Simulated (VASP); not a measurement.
# Ta8O21 (a cell with a defect) in VASP: further runs, part 2 of 2

VASP 6.6.1.

## 3. Single point, PBEsol, collinear spin

INCAR reads:

```
SYSTEM = Ta8O21
PREC     = Accurate       ! precision mode
ENCUT    = 520            ! plane-wave cutoff, eV
EDIFF    = 1E-6           ! SCF threshold, eV
ISMEAR   = 0              ! smearing method
SIGMA    = 0.01           ! smearing width, eV
LREAL    = .False.        ! projectors in reciprocal space
LASPH    = .True.         ! aspherical terms in the spheres
NELM     = 200            ! most SCF steps
ALGO     = Normal         ! electronic algorithm
ISIF     = 2              ! what is computed and relaxed
LWAVE    = .False.        ! write WAVECAR
LCHARG   = .False.        ! write CHGCAR
ISPIN    = 2              ! spin polarisation
MAGMOM   = 0 0 0 0 0 0 0 0 0.01 0.01 0.01 0.01 0 0 0 0 0 0 0 0 0 0 0 0 0.34 0 0 0 0.34 ! initial moments
LORBIT   = 11             ! projections on sites
NUPDOWN  = 1.0            ! fixed moment
LMAXMIX  = 4              ! l up to which the mixer works
GGA      = PS             ! functional
NELECT   = 213.0        
NBANDS   = 131            ! bands
GGA_COMPAT= .False.
```

KPOINTS reads:

```
Automatic mesh
0
Gamma
  1 1 1
  0.25 0.25 0.25
```

POSCAR reads:

```
Ta8O21
1.0
    0.0000000000     11.9846651800      3.5696847700
    5.7020527300      0.0000000000      3.5696847700
    5.7020527300     11.9846651800      0.0000000000
Ta O
8 21
Direct
    0.0767718110      0.4194579105      0.7640023911
    0.5973790927      0.8986908336      0.2607675445
    0.4194299634      0.0774940006      0.7395490377
    0.8989459104      0.5983068417      0.2426723781
    0.2363694155      0.2600425822      0.4028843824
    0.7278684091      0.7681634198      0.9071706687
    0.2601943064      0.2372606322      0.1003338861
    0.7686766124      0.7291832228      0.5959794932
    0.3085139607      0.6811523751      0.5781109406
    0.8150711499      0.1879491283      0.0713837632
    0.1879831034      0.8155463827      0.9252374964
    0.6811222765      0.3090893389      0.4322362484
    0.4147130031      0.5811503424      0.1929995418
    0.9158202569      0.0815954030      0.6924672411
    0.0818897921      0.9162288916      0.3100097652
    0.5807578987      0.4158026866      0.8105333176
    0.4074815710      0.0898057507      0.3338697726
    0.9018666659      0.5944404244      0.8288481085
    0.0885693222      0.4071583231      0.1701074323
    0.5943894424      0.9028114889      0.6749187923
    0.1551963892      0.3448158009      0.5911159823
    0.6711471020      0.8256174301      0.0903543911
    0.3413847125      0.1532819142      0.9117653396
    0.8256727050      0.6726214652      0.4123263459
    0.2821985623      0.2123173837      0.6880680193
    0.7484572889      0.7486648621      0.2513830436
    0.2484695501      0.2485133811      0.2515028932
    0.7484286629      0.7485674857      0.7514956995
    0.2141862781      0.2844466275      0.8151353969
```

Potentials or basis: VASP PAW PBE potentials, release 64 (Ta_pv, O).

On the command line:

```sh
$ cat potpaw_PBE.64/Ta_pv/POTCAR potpaw_PBE.64/O/POTCAR > POTCAR
$ mpirun -np 1 vasp_std > vasp.out
```

OUTCAR:

```text
SYSTEM = Ta8O21
   PREC = Accurate
   ENCUT = 520
   EDIFF = 1E-6
   ISMEAR = 0
   LREAL = .False.
   LASPH = .True.
   NELM = 200
   ISIF = 2
   ISPIN = 2
   LORBIT = 11
   NUPDOWN = 1.0
   GGA = PS
   NELECT = 213.0

 ion  position               nearest neighbor table
   1  0.077  0.419  0.764-  21 1.81  10 1.89   9 1.90  18 1.90  25 2.24  29 2.31   2 3.58   2 3.58

   2  0.597  0.899  0.261-  22 1.81   9 1.93  26 1.93  10 1.93  17 2.06   1 3.58   1 3.58
   3  0.419  0.077  0.740-  23 1.81  12 1.89  11 1.90  20 1.90  29 2.24  25 2.31   4 3.58   4 3.58

   4  0.899  0.598  0.243-  24 1.81  11 1.93  26 1.93  12 1.93  19 2.06   3 3.58   3 3.58
   5  0.236  0.260  0.403-  17 1.83  27 1.91  14 1.93  13 1.93  21 2.02   6 3.57   6 3.57
   6  0.728  0.768  0.907-  18 1.84  13 1.90  28 1.90  14 1.90  22 2.04   5 3.57   5 3.57
   7  0.260  0.237  0.100-  19 1.83  27 1.91  16 1.93  15 1.93  23 2.02   8 3.57   8 3.57
   8  0.769  0.729  0.596-  20 1.84  15 1.90  16 1.90  28 1.90  24 2.04   7 3.57   7 3.57
   9  0.309  0.681  0.578-   1 1.90   2 1.93
  10  0.815  0.188  0.071-   1 1.89   2 1.93
  11  0.188  0.816  0.925-   3 1.90   4 1.93
  12  0.681  0.309  0.432-   3 1.89   4 1.93
  13  0.415  0.581  0.193-   6 1.90   5 1.93
[... 1243 lines left out ...]
  energy-cutoff  :      520.00
  volume of cell :      487.88
      direct lattice vectors                 reciprocal lattice vectors
     0.000000000 11.984665180  3.569684770    -0.087687719  0.041719981  0.140068390
     5.702052730  0.000000000  3.569684770     0.087687719 -0.041719981  0.140068390
     5.702052730 11.984665180  0.000000000     0.087687719  0.041719981 -0.140068390

 POSITION                                       TOTAL-FORCE (eV/Angst)
 -----------------------------------------------------------------------------------
      6.74815     10.07640      1.77138         0.069151      0.099482      0.033979
      6.61129     10.28460      5.34050         0.149883      0.050709      0.025768
      4.65882     13.88998      1.77386        -0.065491     -0.099044     -0.021915
      4.79531     13.68191      5.34472        -0.141350     -0.052729     -0.007271
      3.78004      7.66124      1.77203         0.101667     -0.024472      0.026042
      9.55284     19.59540      5.34036         0.085390      0.005328      0.017091
[... 21 lines left out ...]
      8.55344     17.97609      5.34380        -0.007615     -0.006858      0.001037
      6.26987     12.33608      1.77996         0.471462      0.294229     -0.003920
 -----------------------------------------------------------------------------------
    total drift:                                0.000048     -0.000430      0.000351

  FREE ENERGIE OF THE ION-ELECTRON SYSTEM (eV)
  ---------------------------------------------------
  free  energy   TOTEN  =      -285.7246769335 eV

  energy  without entropy=     -285.7246769335  energy(sigma->0) =     -285.72467693

 total charge

# of ion       s       p       d       tot
------------------------------------------
    1        0.363   6.335   2.319   9.018
    2        0.366   6.337   2.247   8.951
    3        0.363   6.335   2.319   9.018
    4        0.366   6.337   2.247   8.951
    5        0.365   6.339   2.245   8.948
    6        0.368   6.349   2.250   8.968
[... 21 lines left out ...]
   28        1.566   3.517   0.000   5.083
   29        1.602   3.302   0.000   4.904
--------------------------------------------------
tot         35.882 123.971  18.124 177.977

 magnetization (x)

# of ion       s       p       d       tot
------------------------------------------
    1       -0.000  -0.001  -0.003  -0.005
    2        0.000   0.000  -0.000   0.000
    3       -0.000  -0.001  -0.003  -0.005
    4        0.000   0.000  -0.000   0.000
    5       -0.000  -0.000  -0.000  -0.000
    6       -0.000   0.000  -0.000  -0.000
[... 21 lines left out ...]
   28        0.000   0.000   0.000   0.000
   29        0.005   0.397   0.000   0.402
--------------------------------------------------
tot          0.010   0.817  -0.007   0.820
```

OSZICAR:

```text
N       E                     dE             d eps       ncg     rms          rms(c)
DAV:   1     0.201723964243E+04    0.20172E+04   -0.11714E+05  2176   0.156E+03
DAV:   2    -0.159016187117E+03   -0.21763E+04   -0.21129E+04  2544   0.433E+02
DAV:   3    -0.334049222736E+03   -0.17503E+03   -0.17375E+03  2344   0.126E+02
DAV:   4    -0.338360758599E+03   -0.43115E+01   -0.42907E+01  2552   0.201E+01
DAV:   5    -0.338470427000E+03   -0.10967E+00   -0.10948E+00  2472   0.306E+00    0.109E+02
DAV:   6    -0.287384092565E+03    0.51086E+02   -0.29431E+02  2624   0.538E+01    0.425E+01
DAV:   7    -0.286197458101E+03    0.11866E+01   -0.23657E+01  2400   0.150E+01    0.246E+01
DAV:   8    -0.285698697778E+03    0.49876E+00   -0.23684E+00  2720   0.593E+00    0.213E+00
DAV:   9    -0.285713860960E+03   -0.15163E-01   -0.17423E-01  2536   0.152E+00    0.761E-01
DAV:  10    -0.285716997799E+03   -0.31368E-02   -0.31253E-02  2760   0.618E-01    0.429E-01
DAV:  11    -0.285721837469E+03   -0.48397E-02   -0.50657E-03  2512   0.270E-01    0.166E-01
DAV:  12    -0.285723872514E+03   -0.20350E-02   -0.17975E-03  2456   0.133E-01    0.679E-02
DAV:  13    -0.285724328790E+03   -0.45628E-03   -0.17076E-04  2528   0.488E-02    0.373E-02
DAV:  14    -0.285724605042E+03   -0.27625E-03   -0.19941E-04  2360   0.443E-02    0.218E-02
DAV:  15    -0.285724656686E+03   -0.51644E-04   -0.29277E-05  2544   0.195E-02    0.106E-02
DAV:  16    -0.285724673368E+03   -0.16682E-04   -0.19758E-05  2240   0.144E-02    0.506E-03
DAV:  17    -0.285724675946E+03   -0.25776E-05   -0.20097E-06  1840   0.532E-03    0.282E-03
DAV:  18    -0.285724676934E+03   -0.98766E-06   -0.12866E-06  1464   0.393E-03
   1 F= -.28572468E+03 E0= -.28572468E+03  d E =-.109542-100  mag=     1.0000
```

It took 32 min on 1 thread of Oxide Virtual Turin-like, shared host; peak memory 1.4 GiB.

Results:

| Item | Value |
| --- | --- |
| Free energy | -285.7247 eV |
| Largest force | 0.557 eV/Å |
| Net moment | 1.00 μB per cell |
| Site moments | Ta -0.01, +0.00, -0.00 (each value once); O +0.01, +0.00, -0.00, +0.40 (each value once) μB |
| Valence electrons inside the program's atomic spheres | Ta 9.02, 8.95, 8.97 (each value once); O 5.08, 5.07, 5.05, 5.10, 4.90, 5.06 (each value once) |

Forces in eV/Å, atoms in the order of the input:
```
Ta   0.069  0.099  0.034
Ta   0.150  0.051  0.026
Ta  -0.065 -0.099 -0.022
Ta  -0.141 -0.053 -0.007
Ta   0.102 -0.024  0.026
Ta   0.085  0.005  0.017
Ta  -0.099  0.029 -0.035
Ta  -0.082  0.003 -0.013
O    0.067  0.047  0.022
O    0.046  0.056 -0.036
O   -0.067 -0.045 -0.022
O   -0.050 -0.060  0.034
O    0.066 -0.039 -0.030
O    0.074 -0.042  0.021
O   -0.067  0.043  0.032
O   -0.075  0.045 -0.014
O   -0.114  0.104 -0.014
O   -0.045  0.026 -0.007
O    0.116 -0.109  0.018
O    0.045 -0.030  0.006
O   -0.130 -0.116 -0.035
O   -0.147 -0.105 -0.009
O    0.131  0.122  0.021
O    0.148  0.109 -0.005
O   -0.473 -0.296 -0.001
O   -0.002  0.000 -0.007
O   -0.006 -0.008  0.002
O   -0.008 -0.007  0.001
O    0.471  0.294 -0.004
```

Caveat: the k points lie up to 0.54 Å⁻¹ apart; the cell carries a net charge on a neutralising background, which shifts energy and pressure; the PAW data sets were made with another functional, which shifts forces and pressure a little; the total moment is fixed, so each spin has its own Fermi level and the state may be an excited one.

## 4. Single point, LDA, collinear spin

INCAR reads:

```
PREC     = Accurate       # precision mode
ENCUT    = 520            # plane-wave cutoff, eV
EDIFF    = 1E-6           # SCF threshold, eV
ISMEAR   = -1             # smearing method
SIGMA    = 0.01           # smearing width, eV
LREAL    = False          # projectors in reciprocal space
LASPH    = True           # aspherical terms in the spheres
NELM     = 200            # most SCF steps
ALGO     = Normal         # electronic algorithm
ISIF     = 2              # what is computed and relaxed
LWAVE    = False          # write WAVECAR
LCHARG   = True           # write CHGCAR
ISPIN    = 2              # spin polarisation
MAGMOM   = 0 0 0 0 0 0 0 0 0 0 0 0 0 0 0 0 0 0 0 0 0.01 0 0.01 0 0.48 0 0 0 0.48 # initial moments
LORBIT   = 11             # projections on sites
NUPDOWN  = 1.0            # fixed moment
LMAXMIX  = 4              # l up to which the mixer works
GGA      = CA             # functional
LELF     = True           # ELF
LVHAR    = True         
NELECT   = 215.0        
NBANDS   = 131            # bands
GGA_COMPAT= False
```

KPOINTS is that of step 3.

POSCAR reads:

```
Ta8O21
1.0
    0.0000000000     11.9846651819      3.5696847681
    5.7020527302      0.0000000000      3.5696847681
    5.7020527302     11.9846651819      0.0000000000
Ta O
8 21
Direct
    0.1155947220      0.3810946081      0.7519795725
    0.6022313641      0.8939251409      0.2543826577
    0.3811773104      0.1171077290      0.7518886398
    0.8938746012      0.6036166673      0.2502032405
    0.2432681201      0.2536486953      0.4005156391
    0.7507303598      0.7465374233      0.8946629418
    0.2530621682      0.2440885120      0.1037642210
    0.7458950866      0.7515586875      0.6093774151
    0.3139293896      0.6822729127      0.5693734154
    0.8144263121      0.1830120073      0.0679636031
    0.1823813213      0.8157265081      0.9355634133
    0.6821876914      0.3147023068      0.4355650720
    0.4318827601      0.5699214222      0.1828707469
    0.9266371436      0.0652425452      0.6889631772
    0.0650132873      0.9276171529      0.3200997772
    0.5694208482      0.4331141117      0.8164280391
    0.4164788463      0.0810865875      0.3201768138
    0.9222543362      0.5769648483      0.8166218816
    0.0795014115      0.4163408648      0.1845113105
    0.5744342892      0.9212071778      0.6873614941
    0.1650099708      0.3319304274      0.5860129674
    0.6840057620      0.8118507501      0.0821887221
    0.3333776518      0.1679846295      0.9162398512
    0.8108512079      0.6843868398      0.4236794344
    0.3053252368      0.1923994420      0.6522821378
    0.7482524625      0.7489983778      0.2520974259
    0.2472648719      0.2479181821      0.2530913588
    0.7493830571      0.7500911956      0.7509651539
    0.1905535822      0.3049033840      0.8524983290
```

Potentials or basis: VASP PAW LDA potentials, release 64 (Ta_pv, O).

On the command line:

```sh
$ cat potpaw_LDA.64/Ta_pv/POTCAR potpaw_LDA.64/O/POTCAR > POTCAR
$ mpirun -np 1 vasp_std > vasp.out
```

Run time: 32 min. Hardware: 1 thread of Oxide Virtual Turin-like, shared host; peak memory 0.88 GiB.

Results (log left out):

- Free energy: -297.0318 eV
- Largest force: 0.183 eV/Å
- Net moment: 1.00 μB per cell
- Site moments: Ta -0.01, -0.00, +0.00 (each value once); O -0.00, +0.00, +0.01, +0.41 (each value once) μB
- Valence electrons inside the program's atomic spheres: Ta 8.95, 9.05, 9.04, 9.07 (each value once); O 5.08, 5.07, 5.05, 4.94 (each value once)

Forces on the atoms (eV/Å):
```
Ta   0.100  0.014  0.030
Ta   0.108  0.018  0.018
Ta  -0.095 -0.016 -0.030
Ta  -0.103 -0.023 -0.018
Ta   0.092 -0.009 -0.008
Ta   0.131 -0.035  0.007
Ta  -0.083  0.022  0.008
Ta  -0.128  0.042 -0.006
O   -0.127 -0.077 -0.029
O   -0.118 -0.049  0.011
O    0.126  0.072  0.026
O    0.119  0.052 -0.011
O   -0.119  0.105  0.005
O   -0.126  0.073  0.013
O    0.123 -0.101 -0.005
O    0.124 -0.075 -0.012
O   -0.041  0.090 -0.017
O   -0.094  0.119 -0.021
O    0.038 -0.088  0.016
O    0.093 -0.118  0.024
O   -0.067 -0.017  0.020
O   -0.070 -0.099 -0.019
O    0.063  0.013 -0.024
O    0.066  0.095  0.020
O    0.163  0.083 -0.003
O   -0.002  0.005  0.001
O   -0.005 -0.010  0.002
O   -0.003 -0.006 -0.002
O   -0.165 -0.078  0.003
```

Caveat: the k points lie up to 0.54 Å⁻¹ apart; the cell carries a net charge on a neutralising background, which shifts energy and pressure; the total moment is fixed, so each spin has its own Fermi level and the state may be an excited one.
